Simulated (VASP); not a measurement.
# BaH2 (CdI2 type) (P-3m1) in VASP: further runs

BaH2 (CdI2 type) is run at these levels: PBE; tasks: single point, relaxation of cell and atoms.

Program: VASP 6.6.1. These are calculated values, not measurements. Logs are shortened: lines on timing, memory, paths and dates and some standing lists are left out, and cuts for length are marked.

## Step 1: The cell of the first run

The structure is trigonal, space group P-3m1 (No. 164). The conventional cell has a = 4.265 Å, b = 4.265 Å, c = 4.454 Å, α = 90.00°, β = 90.00°, γ = 120.00°. Within 3.5 Å of Ba (site symmetry -3m) lie 6 H at 2.66 Å. H (site symmetry 3m) has 3 Ba at 2.66 Å and 6 H at 3.18 to 3.47 Å within 3.5 Å.

## Step 2: Single point, PBE

The input, INCAR:

```
PREC = Accurate
ENCUT = 520
EDIFF = 1E-6
ISMEAR = -1
SIGMA = 0.05
LREAL = F
LASPH = T
NELM = 100
ALGO = Normal
ISIF = 2
LWAVE = F
LCHARG = F
GGA = PE
NBANDS = 13
```

The input, KPOINTS:

```
Automatic mesh
0
Gamma
  12 12 7
```

The input, POSCAR:

```
BaH2
1.0
    4.2654327847      0.0000000000      0.0000000000
   -2.1327163924      3.6939731497      0.0000000000
    0.0000000000      0.0000000000      4.4541698766
Ba H
1 2
Direct
    0.0000000000      0.0000000000      0.0000000000
    0.3333333333      0.6666666667      0.2260621856
    0.6666666667      0.3333333333      0.7739378144
```

Potentials or basis: VASP PAW PBE potentials, release 64 (Ba_sv, H).

On the command line:

```sh
cat potpaw_PBE.64/Ba_sv/POTCAR potpaw_PBE.64/H/POTCAR > POTCAR
mpirun -np 1 vasp_std > vasp.out
```

OUTCAR:

```text
PREC = Accurate
   ENCUT = 520
   EDIFF = 1E-6
   ISMEAR = -1
   LREAL = F
   LASPH = T
   NELM = 100
   ISIF = 2
   GGA = PE

 ion  position               nearest neighbor table
   1  0.000  0.000  0.000-   2 2.66   3 2.66   3 2.66   2 2.66   3 2.66   2 2.66
   2  0.333  0.667  0.226-   1 2.66   1 2.66   1 2.66
   3  0.667  0.333  0.774-   1 2.66   1 2.66   1 2.66

  LATTYP: Found a hexagonal cell.
 ALAT       =     4.2654327847
 C/A-ratio  =     1.0442480521

  Lattice vectors:

 A1 = (   4.2654327847,   0.0000000000,   0.0000000000)
 A2 = (  -2.1327163924,   3.6939731497,   0.0000000000)
 A3 = (   0.0000000000,   0.0000000000,   4.4541698766)

Analysis of symmetry for initial positions (statically):
=====================================================================
 Subroutine PRICEL returns:
 Original cell was already a primitive cell.

 Routine SETGRP: Setting up the symmetry group for a
 hexagonal supercell.

 Subroutine GETGRP returns: Found 12 space group operations
 (whereof 12 operations were pure point group operations)
 out of a pool of 24 trial point group operations.

The static configuration has the point symmetry D_3d.

Analysis of symmetry for dynamics (positions and initial velocities):
=====================================================================
 Subroutine PRICEL returns:
 Original cell was already a primitive cell.

 Routine SETGRP: Setting up the symmetry group for a
 hexagonal supercell.

 Subroutine GETGRP returns: Found 12 space group operations
 (whereof 12 operations were pure point group operations)
 out of a pool of 24 trial point group operations.

The dynamic configuration has the point symmetry D_3d.

 Subroutine INISYM returns: Found 12 space group operations
 (whereof 12 operations are pure point group operations),
 and found     1 'primitive' translations

----------------------------------------------------------------------------------------

                                     Primitive cell

  volume of cell :      70.1817

  direct lattice vectors                    reciprocal lattice vectors
     4.265432785  0.000000000  0.000000000     0.234442799  0.135355613  0.000000000
    -2.132716392  3.693973150  0.000000000     0.000000000  0.270711226  0.000000000
     0.000000000  0.000000000  4.454169877     0.000000000  0.000000000  0.224508725

  length of vectors
     4.265432785  4.265432785  4.454169877     0.270711226  0.270711226  0.224508725

  position of ions in fractional coordinates (direct lattice)
     0.000000000  0.000000000  0.000000000
     0.333333333  0.666666667  0.226062186
     0.666666667  0.333333333  0.773937814

  ion indices of the primitive-cell ions
   primitive index   ion index
                 1           1
                 2           2
                 3           3

----------------------------------------------------------------------------------------

 KPOINTS: Automatic mesh

Automatic generation of k-mesh.
 Grid dimensions read from file:
 generate k-points for:   12   12    7

 Generating k-lattice:

  Cartesian coordinates                     Fractional coordinates (reciprocal lattice)
     0.019536900  0.011279634  0.000000000     0.083333333 -0.000000000  0.000000000
     0.000000000  0.022559269  0.000000000     0.000000000  0.083333333  0.000000000
     0.000000000  0.000000000  0.032072675     0.000000000  0.000000000  0.142857143

  Length of vectors
     0.022559269  0.022559269  0.032072675

  Shift w.r.t. Gamma in fractional coordinates (k-lattice)
     0.000000000  0.000000000  0.000000000

 Subroutine IBZKPT returns following result:
 ===========================================

 Found    112 irreducible k-points:

 Following reciprocal coordinates:
            Coordinates               Weight
  0.000000  0.000000  0.000000      1.000000
  0.083333  0.000000  0.000000      6.000000
  0.166667  0.000000  0.000000      6.000000
  0.250000  0.000000  0.000000      6.000000
  0.333333 -0.000000  0.000000      6.000000
  0.416667  0.000000  0.000000      6.000000
[... 16 lines left out ...]
  0.166667  0.000000  0.142857      6.000000
  0.000000  0.166667  0.142857      6.000000
 [... further k-points ...]
   k-points           NKPTS =    112   k-points in BZ     NKDIM =    112   number of bands    NBANDS=     13
   number of dos      NEDOS =    301   number of ions     NIONS =      3
   total plane-waves  NPLWV =  36864
   dimension x,y,z NGX =    32 NGY =   32 NGZ =   36
   dimension x,y,z NGXF=    64 NGYF=   64 NGZF=   72
   ions per type =               1   2
   NGX,Y,Z   is equivalent  to a cutoff of  12.47, 12.47, 13.44 a.u.
   NGXF,Y,Z  is equivalent  to a cutoff of  24.94, 24.94, 26.87 a.u.
 SYSTEM =  unknown system
   PREC   = accura    normal or accurate (medium, high low for compatibility)
   ISTART =      0    job   : 0-new  1-cont  2-samecut
   ICHARG =      2    charge: 1-file 2-atom 10-const
   ISPIN  =      1    spin polarized calculation?
   LNONCOLLINEAR =      F non collinear calculations
   LSORBIT =      F    spin-orbit coupling
   LASPH  =      T    aspherical Exc in radial PAW
   ENCUT  =  520.0 eV  38.22 Ry    6.18 a.u.   7.93  7.93  8.28*2*pi/ulx,y,z
   NELM   =    100;   NELMIN=  2; NELMDL= -5     # of ELM steps
   EDIFF  = 0.1E-05   stopping-criterion for ELM
   LREAL  =      F    real-space projection
   EDIFFG = 0.1E-04   stopping-criterion for IOM
   NSW    =      0    number of steps for IOM
   IBRION =     -1    ionic relax: 0-MD 1-quasi-New 2-CG
   NFREE  =      0    steps in history (QN), initial steepest desc. (CG)
   ISIF   =      2    stress and relaxation
   ISYM   =      2    0-nonsym 1-usesym 2-fastsym
   POTIM  = 0.5000    time-step for ionic-motion
   TEBEG  =    0.0;   TEEND  =   0.0 temperature during run
   PSTRESS=    0.0 pullay stress
   NELECT =      12.0000    total number of electrons
   NUPDOWN=      -1.0000    fix difference up-down
   EMIN   =  10.00;   EMAX   =-10.00  energy-range for DOS
   EFERMI =   0.00;   METHOD = LEGACY
   ISMEAR =    -1;   SIGMA  =   0.05  broadening in eV -4-tet -1-fermi 0-gaus
   EFERMI_NEDOS =   21; number of points for ismear=-14 and -15
   IALGO  =     38    algorithm
   IMIX   =      4    mixing-type and parameters
     AMIX     =   0.40;   BMIX     =  1.00
     AMIX_MAG =   1.60;   BMIX_MAG =  1.00
  volume/ion in A,a.u.               =      23.39       157.87
  Fermi-wavevector in a.u.,A,eV,Ry     =   0.908645  1.717089 11.233446  0.825635
  Thomas-Fermi vector in A             =   2.032595
   LORBIT       =      0    0 simple, 1 ext, 2 COOP (PROOUT), +10 PAW based schemes
   GGA     = PE    functional components
   LHFCALC =     F    Hartree Fock is set to
   AEXX    =    0.0000 exact exchange contribution
   IVDW    =     0    specifies the selected vdW correction
   LEPSILON=     F    determine dielectric tensor
   LRPA    =     F    only Hartree local field effects (RPA)
 non-spin polarized calculation
  energy-cutoff  :      520.00
  volume of cell :       70.18
 maximum number of plane-waves:      1914
   NGX = 15   NGY = 15   NGZ = 17

 number of electron      12.0000000 magnetization

 Free energy of the ion-electron system (eV)
  ---------------------------------------------------
  ext. energy  EPLUGINS =         0.00000000
  ---------------------------------------------------
  free energy    TOTEN  =        -9.48992294 eV

  energy without entropy =       -9.48992294  energy(sigma->0) =       -9.48992294

 E-fermi :   0.7158     XC(G=0):  -7.2821

 val. band max:        0.0346153472   @ k =   0.0000   0.0000   0.0000
 cond. band min:       1.5138882118   @ k =   0.5000   0.0000   0.4286
 fundamental gap:      1.4792728646
 Fermi energy:         0.7158185945

 k-point     1 :       0.0000    0.0000    0.0000
  band No.  band energies     occupation
      1     -27.3349      2.00000
      2     -12.6127      2.00000
      3     -12.1812      2.00000
      4     -12.1812      2.00000
      5      -3.4811      2.00000
      6       0.0346      2.00000
      7       1.6075      0.00000
      8       3.3768      0.00000
      9       3.3768      0.00000
     10       5.8789      0.00000
     11       5.8789      0.00000
     12       8.1108      0.00000
     13       8.6805      0.00000

 k-point     2 :       0.0833    0.0000    0.0000
  band No.  band energies     occupation
      1     -27.3315      2.00000
      2     -12.6066      2.00000
      3     -12.2281      2.00000
      4     -12.1900      2.00000
      5      -3.3660      2.00000
      6      -0.1602      2.00000
      7       1.6656      0.00000
      8       3.4995      0.00000
      9       3.5487      0.00000
     10       5.7607      0.00000
     11       5.8338      0.00000
     12       8.3904      0.00000
     13       8.5119      0.00000

 k-point     3 :       0.1667    0.0000    0.0000
  band No.  band energies     occupation
      1     -27.3221      2.00000
      2     -12.5900      2.00000
      3     -12.3523      2.00000
      4     -12.2138      2.00000
      5      -3.0500      2.00000
      6      -0.5812      2.00000
      7       1.8249      0.00000
      8       3.7324      0.00000
      9       3.8601      0.00000
     10       5.7173      0.00000
     11       5.7930      0.00000
     12       7.8730      0.00000
     13       9.0725      0.00000
[... 305 lines left out ...]
 k-point    23 :       0.1667    0.0000    0.1429
  band No.  band energies     occupation
      1     -27.3194      2.00000
      2     -12.6393      2.00000
      3     -12.3469      2.00000
      4     -12.2101      2.00000
      5      -2.9096      2.00000
      6      -0.7478      2.00000
      7       2.1267      0.00000
      8       3.7840      0.00000
      9       3.9293      0.00000
     10       5.3941      0.00000
     11       5.5811      0.00000
     12       7.5524      0.00000
     13       8.8881      0.00000

 k-point    24 :       0.0000    0.1667    0.1429
  band No.  band energies     occupation
      1     -27.3194      2.00000
      2     -12.6389      2.00000
      3     -12.3474      2.00000
      4     -12.2100      2.00000
      5      -2.9405      2.00000
      6      -0.6365      2.00000
      7       2.0441      0.00000
      8       3.6821      0.00000
      9       3.8783      0.00000
     10       5.4625      0.00000
     11       5.5243      0.00000
     12       7.7153      0.00000
     13       8.7605      0.00000

 [... further k-points ...]
[... 5 lines left out ...]
  --------------------------------------------------------------------------------------
  -------------------------------------------------------------------------------------
  Total        0.2239395      0.2239395      0.0557959     -0.0000000      0.0000000     -0.0000000
  in kB        5.1123166      5.1123166      1.2737653     -0.0000000      0.0000000     -0.0000000
  external PRESSURE =       3.8327995 kB  Pullay stress =       0.0000000 kB

 VOLUME and BASIS-vectors are now :
 -----------------------------------------------------------------------------
  energy-cutoff  :      520.00
  volume of cell :       70.18
      direct lattice vectors                 reciprocal lattice vectors
     4.265432785  0.000000000  0.000000000     0.234442799  0.135355613  0.000000000
    -2.132716392  3.693973150  0.000000000     0.000000000  0.270711226  0.000000000
     0.000000000  0.000000000  4.454169877     0.000000000  0.000000000  0.224508725

 POSITION                                       TOTAL-FORCE (eV/Angst)
 -----------------------------------------------------------------------------------
      0.00000      0.00000      0.00000         0.000000      0.000000      0.000000
     -0.00000      2.46265      1.00692        -0.000000      0.000000      0.033608
      2.13272      1.23132      3.44725         0.000000     -0.000000     -0.033608
 -----------------------------------------------------------------------------------
    total drift:                                0.000000     -0.000000      0.000000

  FREE ENERGIE OF THE ION-ELECTRON SYSTEM (eV)
  ---------------------------------------------------
  free  energy   TOTEN  =        -9.4899229398 eV

  energy  without entropy=       -9.4899229353  energy(sigma->0) =       -9.48992294
```

Wall time 28 s (1 thread of Intel Xeon 6975P-C (Granite Rapids), shared host); peak memory 0.25 GiB.

Results:

```yaml
Free_energy: -9.4899 eV
Pressure: 0.4 GPa
Largest_force: 0.034 eV/Å
Band_gap_on_the_k_mesh: 1.48 eV (least direct gap 1.57 eV)
```

Forces on the atoms (eV/Å):
```
Ba   0.000  0.000  0.000
H    0.000  0.000  0.034
H    0.000  0.000 -0.034
```

Caveat: spin-orbit coupling is left out, which moves the levels of the heavy elements. A k mesh can miss the band edges.

## Step 3: Relaxation of cell and atoms, PBE

This run uses another cell than the first one, of 27.98 Å³/atom.

The input, INCAR:

```
ALGO = Normal
EDIFF = 1E-6
EDIFFG = -0.005
ENCUT = 600
GGA = PE
IBRION = 2
ISIF = 3
ISMEAR = -1
LASPH = True
LCHARG = False
LREAL = False
LWAVE = False
NELM = 100
NSW = 100
PREC = Accurate
SIGMA = 0.05
```

The input, KPOINTS:

```
k-points
0
Gamma
  12 12 7
```

The input, POSCAR:

```
BaH2
1.0
    3.9272498986      0.0000000000      0.0000000000
   -1.9636249493      3.4010981792      0.0000000000
    0.0000000000      0.0000000000      6.2835998377
Ba H
1 2
Direct
    0.0000000000      0.0000000000      0.0000000000
    0.3333333333      0.6666666667      0.2500000000
    0.6666666667      0.3333333333      0.7500000000
```

Potentials or basis: VASP PAW PBE potentials, release 64 (Ba_sv, H).

On the command line:

```sh
cat potpaw_PBE.64/Ba_sv/POTCAR potpaw_PBE.64/H/POTCAR > POTCAR
mpirun -np 1 vasp_std > vasp.out
```

It took 3.9 min on 1 thread of Intel Xeon 6975P-C (Granite Rapids), shared host; peak memory 0.33 GiB.

It converged, with:

| Item | Value |
| --- | --- |
| Free energy | -9.4911 eV |
| Relaxed volume | 25.54 Å³/atom |
| Relaxed cell | a = 4.308 Å, b = 4.308 Å, c = 4.767 Å, α = 90.00°, β = 90.00°, γ = 120.00° |
| Space group after relaxing (to 0.1 Å) | P-3m1 (No. 164) |
| Energy gained by relaxing | 227.2 meV/atom |
| Ionic steps | 9 |
| Pressure after relaxing | 0.0 GPa |
| Band gap on the k mesh | 1.67 eV (least direct gap 1.74 eV) |

Forces on the atoms (eV/Å):
```
Ba   0.000  0.000  0.000
H    0.000  0.000  0.002
H    0.000  0.000 -0.002
```

Step by step:
```
step  energy change (eV)  largest force (eV/Å)  pressure (GPa)  volume (Å³)
   1              0.0000                0.8723            0.52        83.93
   2             -0.2693                0.7044            0.03        84.87
   3             -0.6132                0.2908           -1.73        85.63
   4             -0.6686                0.1350           -0.56        79.93
   5             -0.6765                0.0493            0.18        77.14
   6             -0.6765                0.0439            0.22        76.97
   7             -0.6799                0.0244            0.12        76.84
   8             -0.6816                0.0012           -0.02        76.63
   9             -0.6816                0.0021           -0.03        76.63
```

Final structure:
```
CELL_PARAMETERS angstrom
4.30820 0.00000 0.00000
-2.15410 3.73101 0.00000
0.00000 0.00000 4.76703
ATOMIC_POSITIONS crystal
Ba 0.00000 0.00000 0.00000
H 0.33333 0.66667 0.20756
H 0.66667 0.33333 0.79244
```

Levels at points of the mesh, in eV from the valence-band top:
```tsv
k point	band 3	band 4	band 5	band 6	band 7	band 8	band 9	band 10
(0.00, 0.00, 0.00)	-12.14	-12.14	-3.23	0.00	1.74	3.49	3.49	5.70
(0.50, 0.00, 0.00)	-12.52	-12.26	-2.00	-0.85	2.40	2.86	5.06	6.37
```

Caveat: a cell axis changed by over 15 % at a fixed basis, so the end point is rough; spin-orbit coupling is left out, which moves the levels of the heavy elements. A k mesh can miss the band edges.
